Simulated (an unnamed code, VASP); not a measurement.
**One calculation of Pt, two programs**

```
CELL_PARAMETERS angstrom
0.00000 1.97229 1.97229
1.97229 0.00000 1.97229
1.97229 1.97229 0.00000
ATOMIC_POSITIONS crystal
Pt 0.00000 0.00000 0.00000
```

Alike in both runs: task single point; functional LDA; k mesh 23 × 23 × 23; occupations fermi-dirac, width 0.05 eV; collinear spin.

```csv
,VASP,unnamed code
version,VASP 6.6.1,unnamed code
potentials or method,"VASP PAW LDA potentials, release 64 (Pt), cutoff 520 eV","plane waves (420 eV) with PAW, scalar-relativistic"
valence electrons in the cell,10,18
```

The unnamed code gave:

| Quantity | Value |
| --- | --- |
| pressure (GPa) | -10.7 |
| net moment per atom (μB) | 0.00 |

Q: What did VASP give for the same quantities?

A: Pressure (GPa): -10.1; net moment per atom (μB): 0.00.

LDA's correlation is that of Perdew and Zunger in VASP and of Perdew and Wang (1992) in the unnamed code. VASP's potentials hold 10 valence electrons a cell and the unnamed code's 18, so a difference there can come from the potentials and not from the codes. The unnamed code's warnings: seeded moment not kept.

Spin-orbit coupling is off throughout.
